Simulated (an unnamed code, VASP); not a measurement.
# Ti3C2: VASP beside the unnamed code

```
CELL_PARAMETERS angstrom
3.04209 0.00000 0.00000
-1.52104 2.63453 0.00000
0.00000 0.00000 14.98465
ATOMIC_POSITIONS crystal
Ti 0.33333 0.66667 0.84089
Ti 0.66667 0.33333 0.34669
Ti 0.66667 0.33333 0.15911
Ti 0.33333 0.66667 0.65331
Ti 0.00000 0.00000 0.00000
Ti 0.00000 0.00000 0.50000
C 0.66667 0.33333 0.93440
C 0.33333 0.66667 0.39436
C 0.66667 0.33333 0.60564
C 0.33333 0.66667 0.06560
```

Change from the starting cell: mode 30 (676.6 1/cm) frozen in, largest displacement -0.300 Å.

Alike in both runs: task single point; functional PBEsol; k mesh 18 × 18 × 4; occupations gaussian, width 0.15 eV; no spin polarisation.

|  | VASP | unnamed code |
| --- | --- | --- |
| version | VASP 6.6.1 | unnamed code |
| potentials or method | VASP PAW PBE potentials, release 64 (Ti_sv, C) | scalar-relativistic, plane waves, PAW |
| plane-wave cutoff (eV) | 520 | 420 |
| valence electrons in the cell | 88 | 88 |

The unnamed code gave:

| Property | Result |
| --- | --- |
| gap on the k mesh at the Fermi level (eV) | none |
| pressure (GPa) | 9.2 |
| traceless stress, the component that is largest in VASP (GPa) | -6.24 |
| rms of the force components (eV/Å) | 2.355 |

Problem. Estimate VASP's values.

Solution. gap on the k mesh at the Fermi level (eV): none; pressure (GPa): 9.3; traceless stress, the component that is largest in VASP (GPa): -6.29; rms of the force components (eV/Å): 2.352.

VASP's potentials were made for PBE, not for PBEsol. Atom by atom the forces differ by 0.009 eV/Å (rms over components). A gap of «none» marks a metal or a gap that the smearing closes.

How long it took:

- unnamed code: 23 s of wall time on 2 threads of an Arm Neoverse V2, started by `dft run input.yaml --threads 2 --pin off --max-ram 5120MiB --backend cpu --events-out ev --progress --plain --runs-dir out`.

Each time is that of a single run on a host shared with other jobs, which can slow it. A run may also have computed things that aren't shown. The unnamed code was a development build. These times show the scale of the cost.
